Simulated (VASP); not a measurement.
# Cd2O (C2/m) in VASP: single point with PBE

Aim: the single point of Cd2O with PBE.

All numbers are computed with VASP 6.6.1; they aren't measurements. Logs are shortened: lines on timing, memory, paths and dates and some standing lists are left out, and cuts for length are marked.

**1. The cell of the first run**

It takes space group C2/m (No. 12, monoclinic). The conventional cell has a = 5.491 Å, b = 3.428 Å, c = 5.574 Å, α = 90.00°, β = 109.79°, γ = 90.00°. Cd (site symmetry m) has 3 O at 2.39 to 2.41 Å and 12 Cd at 3.01 to 3.55 Å within 3.6 Å. O (site symmetry 2/m) has 6 Cd at 2.39 to 2.41 Å and 6 O at 3.24 to 3.43 Å within 3.5 Å.

The cell was generated, and may not be a known phase.

**2. Single point, PBE**

INCAR reads:

```
ALGO = Normal ; EDIFF = 1E-6
ENCUT = 600 ; GGA = PE
GGA_COMPAT = F ; ISIF = 2
ISMEAR = 0 ; LASPH = T
LCHARG = F ; LREAL = F
LWAVE = F ; NBANDS = 22
NELM = 120 ; PREC = Accurate
SIGMA = 0.1
```

KPOINTS reads:

```
k-points
0
Gamma
  6 6 4
```

POSCAR reads:

```
Cd2O
1.0
    2.7456988581     -1.7138301144      0.0000000000
    2.7456988581      1.7138301144      0.0000000000
   -1.8870144030      0.0000000000      5.2447984658
Cd O
2 1
Direct
    0.7569372273      0.7569372273      0.7240158823
    0.2430627727      0.2430627727      0.2759841177
    0.5000000000      0.5000000000      0.0000000000
```

Potentials or basis: VASP PAW PBE potentials, release 64 (Cd, O).

Started as:

```bash
$ cat potpaw_PBE.64/Cd/POTCAR potpaw_PBE.64/O/POTCAR > POTCAR
$ mpirun -np 1 vasp_std > vasp.out
```

OUTCAR:

```text
EDIFF = 1E-6
   ENCUT = 600
   GGA = PE
   ISIF = 2
   ISMEAR = 0
   LASPH = T
   LREAL = F
   NELM = 120
   PREC = Accurate

 ion  position               nearest neighbor table
   1  0.757  0.757  0.724-   3 2.39   3 2.39   3 2.41   2 3.01   2 3.01   2 3.07   2 3.32   2 3.55
                             2 3.55
   2  0.243  0.243  0.276-   3 2.39   3 2.39   3 2.41   1 3.01   1 3.01   1 3.07   1 3.32   1 3.55
                             1 3.55
   3  0.500  0.500  0.000-   2 2.39   2 2.39   1 2.39   1 2.39   1 2.41   2 2.41

  LATTYP: Found a base centered monoclinic cell.
 ALAT       =     5.4913977162
 B/A-ratio  =     0.6241872117
 C/A-ratio  =     1.0150300080
 COS(beta)  =    -0.3385426851

  Lattice vectors:

 A1 = (   2.7456988581,  -1.7138301144,   0.0000000000)
 A2 = (   2.7456988581,   1.7138301144,   0.0000000000)
 A3 = (  -1.8870144030,   0.0000000000,   5.2447984658)

Analysis of symmetry for initial positions (statically):
=====================================================================
 Subroutine PRICEL returns:
 Original cell was already a primitive cell.

 Routine SETGRP: Setting up the symmetry group for a
 base centered monoclinic supercell.

 Subroutine GETGRP returns: Found  4 space group operations
 (whereof  4 operations were pure point group operations)
 out of a pool of  4 trial point group operations.

The static configuration has the point symmetry C_2h.

Analysis of symmetry for dynamics (positions and initial velocities):
=====================================================================
 Subroutine PRICEL returns:
 Original cell was already a primitive cell.

 Routine SETGRP: Setting up the symmetry group for a
 base centered monoclinic supercell.

 Subroutine GETGRP returns: Found  4 space group operations
 (whereof  4 operations were pure point group operations)
 out of a pool of  4 trial point group operations.

The dynamic configuration has the point symmetry C_2h.

 Subroutine INISYM returns: Found  4 space group operations
 (whereof  4 operations are pure point group operations),
 and found     1 'primitive' translations

----------------------------------------------------------------------------------------

                                     Primitive cell

  volume of cell :      49.3605

  direct lattice vectors                    reciprocal lattice vectors
     2.745698858 -1.713830114  0.000000000     0.182103000 -0.291744203  0.065518434
     2.745698858  1.713830114  0.000000000     0.182103000  0.291744203  0.065518434
    -1.887014403  0.000000000  5.244798466     0.000000000  0.000000000  0.190665095

  length of vectors
     3.236676672  3.236676672  5.573933468     0.350098340  0.350098340  0.190665095

  position of ions in fractional coordinates (direct lattice)
     0.756937227  0.756937227  0.724015882
     0.243062773  0.243062773  0.275984118
     0.500000000  0.500000000  0.000000000

  ion indices of the primitive-cell ions
   primitive index   ion index
                 1           1
                 2           2
                 3           3

----------------------------------------------------------------------------------------

 KPOINTS: k-points

Automatic generation of k-mesh.
 Grid dimensions read from file:
 generate k-points for:    6    6    4

 Generating k-lattice:

  Cartesian coordinates                     Fractional coordinates (reciprocal lattice)
     0.030350500 -0.048624034  0.010919739     0.166666667  0.000000000 -0.000000000
     0.030350500  0.048624034  0.010919739     0.000000000  0.166666667 -0.000000000
     0.000000000  0.000000000  0.047666274     0.000000000  0.000000000  0.250000000

  Length of vectors
     0.058349723  0.058349723  0.047666274

  Shift w.r.t. Gamma in fractional coordinates (k-lattice)
     0.000000000  0.000000000  0.000000000

 Subroutine IBZKPT returns following result:
 ===========================================

 Found     47 irreducible k-points:

 Following reciprocal coordinates:
            Coordinates               Weight
  0.000000  0.000000  0.000000      1.000000
  0.166667  0.000000 -0.000000      4.000000
  0.333333  0.000000 -0.000000      4.000000
  0.500000  0.000000 -0.000000      2.000000
  0.166667  0.166667 -0.000000      2.000000
  0.333333  0.166667 -0.000000      4.000000
[... 16 lines left out ...]
 -0.333333  0.166667  0.250000      4.000000
 -0.166667  0.166667  0.250000      4.000000
 [... further k-points ...]
   k-points           NKPTS =     47   k-points in BZ     NKDIM =     47   number of bands    NBANDS=     22
   number of dos      NEDOS =    301   number of ions     NIONS =      3
   total plane-waves  NPLWV =  37632
   dimension x,y,z NGX =    28 NGY =   28 NGZ =   48
   dimension x,y,z NGXF=    56 NGYF=   56 NGZF=   96
   ions per type =               2   1
   NGX,Y,Z   is equivalent  to a cutoff of  14.38, 14.38, 14.32 a.u.
   NGXF,Y,Z  is equivalent  to a cutoff of  28.76, 28.76, 28.63 a.u.
 SYSTEM =  unknown system
   PREC   = accura    normal or accurate (medium, high low for compatibility)
   ISTART =      0    job   : 0-new  1-cont  2-samecut
   ICHARG =      2    charge: 1-file 2-atom 10-const
   ISPIN  =      1    spin polarized calculation?
   LNONCOLLINEAR =      F non collinear calculations
   LSORBIT =      F    spin-orbit coupling
   LASPH  =      T    aspherical Exc in radial PAW
   ENCUT  =  600.0 eV  44.10 Ry    6.64 a.u.   6.46  6.46 11.13*2*pi/ulx,y,z
   NELM   =    120;   NELMIN=  2; NELMDL= -5     # of ELM steps
   EDIFF  = 0.1E-05   stopping-criterion for ELM
   LREAL  =      F    real-space projection
   EDIFFG = 0.1E-04   stopping-criterion for IOM
   NSW    =      0    number of steps for IOM
   IBRION =     -1    ionic relax: 0-MD 1-quasi-New 2-CG
   NFREE  =      0    steps in history (QN), initial steepest desc. (CG)
   ISIF   =      2    stress and relaxation
   ISYM   =      2    0-nonsym 1-usesym 2-fastsym
   POTIM  = 0.5000    time-step for ionic-motion
   TEBEG  =    0.0;   TEEND  =   0.0 temperature during run
   PSTRESS=    0.0 pullay stress
   NELECT =      30.0000    total number of electrons
   NUPDOWN=      -1.0000    fix difference up-down
   EMIN   =  10.00;   EMAX   =-10.00  energy-range for DOS
   EFERMI =   0.00;   METHOD = LEGACY
   ISMEAR =     0;   SIGMA  =   0.10  broadening in eV -4-tet -1-fermi 0-gaus
   EFERMI_NEDOS =   21; number of points for ismear=-14 and -15
   IALGO  =     38    algorithm
   IMIX   =      4    mixing-type and parameters
     AMIX     =   0.40;   BMIX     =  1.00
     AMIX_MAG =   1.60;   BMIX_MAG =  1.00
  volume/ion in A,a.u.               =      16.45       111.03
  Fermi-wavevector in a.u.,A,eV,Ry     =   1.386720  2.620521 26.163897  1.922992
  Thomas-Fermi vector in A             =   2.511009
   LORBIT       =      0    0 simple, 1 ext, 2 COOP (PROOUT), +10 PAW based schemes
   GGA     = PE    functional components
   LHFCALC =     F    Hartree Fock is set to
   AEXX    =    0.0000 exact exchange contribution
   IVDW    =     0    specifies the selected vdW correction
   LEPSILON=     F    determine dielectric tensor
   LRPA    =     F    only Hartree local field effects (RPA)
 non-spin polarized calculation
 Gauss-broadening in eV      SIGMA  =   0.10
  energy-cutoff  :      600.00
  volume of cell :       49.36
 maximum number of plane-waves:      1662
 NGX is ok and might be reduce to    28

 number of electron      30.0000005 magnetization

 Free energy of the ion-electron system (eV)
  ---------------------------------------------------
  ext. energy  EPLUGINS =         0.00000000
  ---------------------------------------------------
  free energy    TOTEN  =        -8.17669172 eV

  energy without entropy =       -8.17478913  energy(sigma->0) =       -8.17574043

 E-fermi :   3.0364     XC(G=0): -11.2056

 val. band max:        3.0010694173   @ k =   0.1667   0.0000   0.5000
 cond. band min:       3.1268917819   @ k =   0.0000   0.0000   0.2500
 fundamental gap:      0.1258223646
 Fermi energy:         3.0363730094

 k-point     1 :       0.0000    0.0000    0.0000
  band No.  band energies     occupation
      1     -15.2980      2.00000
      2      -6.3139      2.00000
      3      -6.0961      2.00000
      4      -5.8856      2.00000
      5      -5.8144      2.00000
      6      -5.7454      2.00000
[... 14 lines left out ...]
     21      16.3823      0.00000
     22      16.8173      0.00000

 k-point     2 :       0.1667    0.0000   -0.0000
  band No.  band energies     occupation
      1     -15.2090      2.00000
      2      -6.2055      2.00000
      3      -6.0217      2.00000
      4      -5.8974      2.00000
      5      -5.7514      2.00000
      6      -5.6910      2.00000
[... 14 lines left out ...]
     21      15.8345      0.00000
     22      16.2457      0.00000

 k-point     3 :       0.3333    0.0000   -0.0000
  band No.  band energies     occupation
      1     -15.0290      2.00000
      2      -6.2543      2.00000
      3      -5.9909      2.00000
      4      -5.8408      2.00000
      5      -5.7324      2.00000
      6      -5.6264      2.00000
[... 14 lines left out ...]
     21      13.7090      0.00000
     22      14.7934      0.00000
[... 476 lines left out ...]
 k-point    23 :      -0.3333    0.1667    0.2500
  band No.  band energies     occupation
      1     -14.9396      2.00000
      2      -6.1869      2.00000
      3      -6.0777      2.00000
      4      -6.0255      2.00000
      5      -5.8235      2.00000
      6      -5.6363      2.00000
[... 14 lines left out ...]
     21      13.2543      0.00000
     22      14.9517      0.00000

 k-point    24 :      -0.1667    0.1667    0.2500
  band No.  band energies     occupation
      1     -15.0812      2.00000
      2      -6.1126      2.00000
      3      -5.9868      2.00000
      4      -5.8870      2.00000
      5      -5.7743      2.00000
      6      -5.6337      2.00000
[... 14 lines left out ...]
     21      13.9448      0.00000
     22      15.3328      0.00000

 [... further k-points ...]

------------------------ aborting loop because EDIFF is reached ----------------------------------------

  FORCE on cell =-STRESS in cart. coord.  units (eV):
  Direction    XX          YY          ZZ          XY          YZ          ZX
  --------------------------------------------------------------------------------------
  -------------------------------------------------------------------------------------
  Total        1.2786891      0.0331384      0.4467657      0.0000000      0.0000000      0.3594493
  in kB       41.5045847      1.0756309     14.5014321      0.0000000      0.0000000     11.6672581
  external PRESSURE =      19.0272159 kB  Pullay stress =       0.0000000 kB

 VOLUME and BASIS-vectors are now :
 -----------------------------------------------------------------------------
  energy-cutoff  :      600.00
  volume of cell :       49.36
      direct lattice vectors                 reciprocal lattice vectors
     2.745698858 -1.713830114  0.000000000     0.182103000 -0.291744203  0.065518434
     2.745698858  1.713830114  0.000000000     0.182103000  0.291744203  0.065518434
    -1.887014403  0.000000000  5.244798466     0.000000000  0.000000000  0.190665095

 POSITION                                       TOTAL-FORCE (eV/Angst)
 -----------------------------------------------------------------------------------
      2.79041      0.00000      3.79732        -0.140525      0.000000     -0.019126
      0.81397      0.00000      1.44748         0.140525      0.000000      0.019126
      2.74570      0.00000      0.00000         0.000000     -0.000000      0.000000
 -----------------------------------------------------------------------------------
    total drift:                               -0.000000     -0.000000     -0.000000

  FREE ENERGIE OF THE ION-ELECTRON SYSTEM (eV)
  ---------------------------------------------------
  free  energy   TOTEN  =        -8.1766917235 eV

  energy  without entropy=       -8.1747891290  energy(sigma->0) =       -8.17574043
```

Run time: 27 s. Hardware: 1 thread of Intel Xeon 8481C, shared host; peak memory 0.22 GiB.

Results:

| Quantity | Value |
| --- | --- |
| Free energy | -8.1767 eV |
| Pressure | 1.9 GPa |
| Largest force | 0.142 eV/Å |
| Band gap on the k mesh | zero (bands 15 and 16 overlap by 2.20 eV) |

Forces in eV/Å, atoms in the order of the input:
```
Cd  -0.141  0.000 -0.019
Cd   0.141  0.000  0.019
O    0.000  0.000  0.000
```

Caveat: the k points lie up to 0.37 Å⁻¹ apart, too coarse for converged energies and pressures of a metal.

The gap in the log of VASP goes by the Fermi energy; the results here count the filled bands.